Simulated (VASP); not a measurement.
Runs of VASP 6.6.1 on Mn3Si. It takes space group Fm-3m (No. 225, cubic). Conventional cell: a = 5.722 Å, b = 5.722 Å, c = 5.722 Å, α = 90.00°, β = 90.00°, γ = 90.00°. Mn (site symmetry m-3m) has 8 Mn at 2.48 Å and 6 Si at 2.86 Å within 3.3 Å. Within 3.3 Å of Mn (site symmetry -43m) lie 10 Mn at 2.48 to 2.86 Å and 4 Si at 2.48 Å. Si (site symmetry m-3m) has 14 Mn at 2.48 to 2.86 Å within 3.3 Å. 

```tsv
spin	fixed moment (μB)	pressure (GPa)	moment (μB)
collinear, ferrimagnetic start	0.0	0.1	0.00
collinear	7.2	(a)	7.20
collinear	3.6	-16.0	3.60
collinear, ferromagnetic start	14.4	(b)	14.40
collinear	10.8	34.1	10.80
```

Alike in all rows: task single point; level r2SCAN; potentials or basis VASP PAW PBE potentials, release 64 (Mn_pv, Si); cell as given; k mesh 6 × 6 × 6; cutoff (eV) 550; smearing fermi-dirac 0.1 eV.

**Question.** Fill in the values left out.

**Answer.** (a) 7.3; (b) 85.2.

Caveats: the PAW data sets were made with another functional, which shifts forces and pressure a little; the total moment is fixed, so each spin has its own Fermi level and the state may be an excited one (at least some runs); the cell stands under pressure (at least some runs); the total moment is fixed, so each spin has its own Fermi level (at least some runs); the cell stands under tension (at least some runs).

Run times: 5 timed runs behind this (r2SCAN single point; inputs of 4 atoms) needed 4.1 to 6.1 min of wall time each (median 5.2 min), on one MPI rank of Intel Xeon 8259CL. Launch command: `mpirun -np 1 vasp_std > vasp.out`. The hosts were shared with other jobs, which can slow a run.
